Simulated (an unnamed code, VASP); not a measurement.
One calculation of ZnSe, two programs

The input POSCAR:

```
ZnSe
1.0
    4.0745881499      0.0000000000      0.0000000000
   -2.0372940749      3.5286968478      0.0000000000
    0.0000000000      0.0000000000      6.0605114207
Zn Se
2 2
Direct
    0.3333333333      0.6666666667      0.2500000000
    0.6666666667      0.3333333333      0.7500000000
    0.6666666667      0.3333333333      0.2500000000
    0.3333333333      0.6666666667      0.7500000000
```

INCAR.step1

```
SYSTEM = ZnSe
PREC = Accurate ; ENCUT = 520
ISMEAR = 0 ; SIGMA = 0.01
LREAL = .False. ; LASPH = .True.
NELM = 80 ; NBANDS = 26
GGA = PE ; ALGO = Normal
EDIFF = 1E-4 ; LWAVE = .True.
LCHARG = .False.
```

The input INCAR.step2:

```
SYSTEM = ZnSe
PREC = Accurate ; ENCUT = 520
EDIFF = 1E-7 ; ISMEAR = 0
SIGMA = 0.01 ; LREAL = .False.
LASPH = .True. ; NELM = 80
ALGO = Normal ; ISIF = 2
LWAVE = .False. ; LCHARG = .False.
METAGGA = R2SCAN ; LMIXTAU = .True.
NBANDS = 26 ; ISTART = 1
```

File KPOINTS:

```
regular mesh
0
Gamma
  12 12 4
  0 0 0
```

Input for the unnamed code:

```yaml
crystal:
  lattice:
    - [4.0745881499, 0.0, 0.0]
    - [-2.0372940749, 3.5286968478, 0.0]
    - [0.0, 0.0, 6.0605114207]
  atoms:
    - { symbol: Zn, position: [0.3333333333, 0.6666666667, 0.25] }
    - { symbol: Zn, position: [0.6666666667, 0.3333333333, 0.75] }
    - { symbol: Se, position: [0.6666666667, 0.3333333333, 0.25] }
    - { symbol: Se, position: [0.3333333333, 0.6666666667, 0.75] }
kpoints:
  mp_grid: { grid: [12, 12, 4] }
  band_path:
    path:
      - [0.0, 0.0, 0.0]
      - [0.5, 0.0, 0.0]
      - [0.3333333333, 0.3333333333, 0.0]
      - [0.0, 0.0, 0.5]
      - [0.5, 0.0, 0.5]
      - [0.3333333333, 0.3333333333, 0.5]
    npoints: 1
hamiltonian:
  xc: r2scan
scf:
  occupations: { method: fixed }
  n_extra_bands: 5
output:
  forces: true
  stress: true
  eigenvalues: true
```

Change from the starting cell: hydrostatic strain -1.9%.

Alike in both runs: task single point; functional r2SCAN; k mesh 12 × 12 × 4; no spin polarisation.

|  | VASP | unnamed code |
| --- | --- | --- |
| version | VASP 6.6.1 | unnamed code |
| potentials or method | VASP PAW PBE potentials, release 64 (Zn, Se) | plane waves, PAW |
| plane-wave cutoff (eV) | 520 | 500 |
| occupations | gaussian, width 0.01 eV | fixed |
| valence electrons in the cell | 36 | 56 |

|  | VASP | unnamed code | unnamed code less VASP |
| --- | --- | --- | --- |
| gap on the k mesh at the Fermi level (eV) | 0.98 | 0.99 | +0.012 |
| pressure (GPa) | 4.2 | 4.0 | -0.14 |
| traceless stress, the component that is largest in VASP (GPa) | -1.89 | -1.85 | +0.042 |

VASP's potentials were made for PBE, not for r2SCAN. VASP's potentials hold 36 valence electrons a cell and the unnamed code's 56, so a difference there can come from the potentials and not from the codes.
